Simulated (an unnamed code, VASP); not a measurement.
## One calculation of CaAlSiH, two programs

File INCAR:

```
SYSTEM = CaAlSiH
  PREC = Accurate
  ENCUT = 520
  EDIFF = 1E-6
  ISMEAR = 0
  SIGMA = 0.03
  LREAL = .False.
  LASPH = .True.
  NELM = 100
  ALGO = Normal
  ISIF = 2
  LWAVE = .False.
  LCHARG = .True.
  LELF = .True.
  LVHAR = .True.
  NBANDS = 17
```

File KPOINTS:

```
regular mesh
0
Gamma
  9 9 8
  0 0 0
```

File POSCAR:

```
CaAlSiH
1.0
    4.0895539121      0.0000000000      0.0000000000
   -2.0447769561      3.5416575780      0.0000000000
    0.0000000000      0.0000000000      4.4575778630
Ca Al Si H
1 1 1 1
Direct
    1.0000000000      0.0000000000      0.0070869358
    0.6666666667      0.3333333333      0.4641972688
    0.3333333333      0.6666666667      0.5658519479
    0.6666666667      0.3333333333      0.0695638475
```

Input for the unnamed code:

```yaml
crystal:
  lattice:
    - [4.0895539097, 0.0, 0.0]
    - [-2.0447769549, 3.5416575759, 0.0]
    - [0.0, 0.0, 4.4575778728]
  atoms:
    - { symbol: Ca, position: [1.0, 0.0, 0.0070869378] }
    - { symbol: Al, position: [0.6666666667, 0.3333333333, 0.4641972677] }
    - { symbol: Si, position: [0.3333333333, 0.6666666667, 0.565851947] }
    - { symbol: H, position: [0.6666666667, 0.3333333333, 0.0695638474] }
basis:
  ecutwfc: 520.0
kpoints:
  mp_grid: { grid: [9, 9, 8] }
hamiltonian:
  xc: lda
scf:
  occupations: { method: gaussian, width: 0.03 }
output:
  forces: true
  stress: true
  eigenvalues: true
```

Alike in both runs: task single point; functional LDA; k mesh 9 × 9 × 8; occupations gaussian, width 0.03 eV; no spin polarisation.

|  | VASP | unnamed code |
| --- | --- | --- |
| version | VASP 6.6.1 | unnamed code |
| potentials or method | VASP PAW LDA potentials, release 64 (Ca_sv, Al, Si, H), cutoff 520 eV | scalar-relativistic, plane waves, PAW |
| valence electrons in the cell | 18 | 18 |

```csv
,VASP,unnamed code,unnamed code less VASP
gap on the k mesh at the Fermi level (eV),0.10,0.10,+0.001
least direct gap on the mesh (eV),0.97,0.98,+0.007
pressure (GPa),0.1,0.0,-0.15
"traceless stress, the component that is largest in VASP (GPa)",-0.06,-0.02,+0.035
```

LDA's correlation is that of Perdew and Zunger in VASP and of Perdew and Wang (1992) in the unnamed code.

Time and hardware:

|  | unnamed code | VASP |
| --- | --- | --- |
| wall time | 4.4 s | not given |
| run on | 1 thread | 1 core |
| processor | Intel Xeon 6975P-C (Granite Rapids) | Intel Xeon Platinum 8488C (Sapphire Rapids) |
| launch command | `dft run input.yaml --threads 1 --pin off --max-ram 2048MiB --backend cpu --events-out ev --progress --plain --runs-dir out` | `mpirun -np 1 vasp_std > vasp.out` |

Each run was timed once on a shared host, so it is rough. A run may also have computed things that aren't shown. The unnamed code was a development build.
